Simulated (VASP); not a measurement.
Write the native input for VASP 6.6.1 that does the following.

| Item | Value |
| --- | --- |
| Task | single point |
| Functional | PBEsol |
| Dispersion | D4 |
| Potentials or basis | VASP PAW PBE potentials, release 64 (Se, Ta_pv, W_sv, Te) |
| Cutoff | 400 eV |
| k mesh | 12 × 12 × 1 |
| Occupations | gaussian, width 0.04 eV |
| Spin | no spin polarisation |
| Dipole correction | yes |
| Further INCAR settings | ALGO = Normal; EDIFF = 1e-06; NBANDS = 34; NELMDL = -8 |

The structure of TaTeWSe3 (an interface model) lies in POSCAR:

```
TaTeWSe3
1.0
    3.3818115583      0.0000000000      0.0000000000
   -1.6909057792      2.9287347203      0.0000000000
    0.0000000000      0.0000000000     25.0200000000
Se Ta W Te
3 1 1 1
Direct
    0.6666666667      0.3333333333      0.3048355368
    0.6666666667      0.3333333333      0.4389812274
    0.3333333333      0.6666666667      0.5564310338
    0.3333333333      0.6666666667      0.3720941520
    0.6666666667      0.3333333333      0.6209864493
    0.3333333333      0.6666666667      0.6954805536
```

The input as run:

INCAR

```
SYSTEM = TaTeWSe3
PREC     = Accurate       ! precision mode
ENCUT    = 400            ! plane-wave cutoff, eV
EDIFF    = 1E-6           ! SCF threshold, eV
ISMEAR   = 0              ! smearing method
SIGMA    = 0.04           ! smearing width, eV
LREAL    = .FALSE.        ! projectors in reciprocal space
LASPH    = .TRUE.         ! aspherical terms in the spheres
NELM     = 120            ! most SCF steps
ALGO     = Normal         ! electronic algorithm
ISIF     = 2              ! what is computed and relaxed
LWAVE    = .FALSE.        ! write WAVECAR
LCHARG   = .FALSE.        ! write CHGCAR
LDIPOL   = .TRUE.       
IDIPOL   = 3            
DIPOL    = 0.5 0.5 0.498
GGA      = PS             ! functional
IVDW     = 13             ! dispersion correction
NBANDS   = 34             ! bands
GGA_COMPAT= .FALSE.      
NELMDL   = -8
```

KPOINTS

```
Automatic mesh
0
G
  12 12 1
  0 0 0
```

Potentials or basis: VASP PAW PBE potentials, release 64 (Se, Ta_pv, W_sv, Te).

Command:

```bash
$ cat potpaw_PBE.64/Se/POTCAR potpaw_PBE.64/Ta_pv/POTCAR potpaw_PBE.64/W_sv/POTCAR potpaw_PBE.64/Te/POTCAR > POTCAR
$ mpirun -np 1 vasp_std > vasp.out
```

It gave:

```yaml
Largest_force: 0.051 eV/Å
Band_gap_on_the_k_mesh: zero (an odd number of electrons rules out a gap without spin polarisation)
Dispersion_energy_per_atom: -0.221 eV
```

Caveat: the PAW data sets were made with another functional, which shifts forces and pressure a little; spin-orbit coupling is left out, which moves the levels of the heavy elements; an odd number of electrons without spin polarisation forces a metal; a magnetic or distorted state may lie lower.

Wall time 7.3 min on 1 thread of Intel Xeon 8481C, on a shared host, peak memory 0.38 GiB.
